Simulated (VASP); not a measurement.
Write the native input for VASP 6.6.1 that does the following.

```
Task                   : single point
Functional             : PBE
Potentials or basis    : VASP PAW PBE potentials, release 64 (Ga_d, As)
Cutoff                 : 500 eV
k mesh                 : 6 × 6 × 6
Occupations            : gaussian, width 0.05 eV
Spin                   : no spin polarisation
Dipole correction      : no
Further INCAR settings : ALGO = Normal; EDIFF = 1e-06; NBANDS = 16
```

The structure of GaAs lies in POSCAR:

```
GaAs
1.0
    0.0000000000      2.8473311508      2.8473311508
    2.8473311508      0.0000000000      2.8473311508
    2.8473311508      2.8473311508      0.0000000000
Ga As
1 1
Direct
    0.0000000000      0.0000000000      0.0000000000
    0.2500000000      0.2500000000      0.2500000000
```

These files were run (other wordings do the same):

INCAR

```
PREC = Accurate
ENCUT = 500
EDIFF = 1E-6
ISMEAR = 0
SIGMA = 0.05
LREAL = F
LASPH = T
NELM = 120
ALGO = Normal
ISIF = 2
LWAVE = F
LCHARG = F
GGA = PE
NBANDS = 16
GGA_COMPAT = F
```

KPOINTS

```
Automatic mesh
0
Gamma
  6 6 6
```

Potentials or basis: VASP PAW PBE potentials, release 64 (Ga_d, As).

Launch:

```sh
$ cat potpaw_PBE.64/Ga_d/POTCAR potpaw_PBE.64/As/POTCAR > POTCAR
$ mpirun -np 1 vasp_std > vasp.out
```

Results of the run:

```yaml
Pressure: 1.8 GPa
Band_gap_on_the_k_mesh: 0.36 eV
```

Caveat: semilocal functionals underestimate gaps, and a narrow one can read as zero.

Run time: 12 s on 1 thread of Intel Xeon 8481C (shared host), peak memory 0.16 GiB.
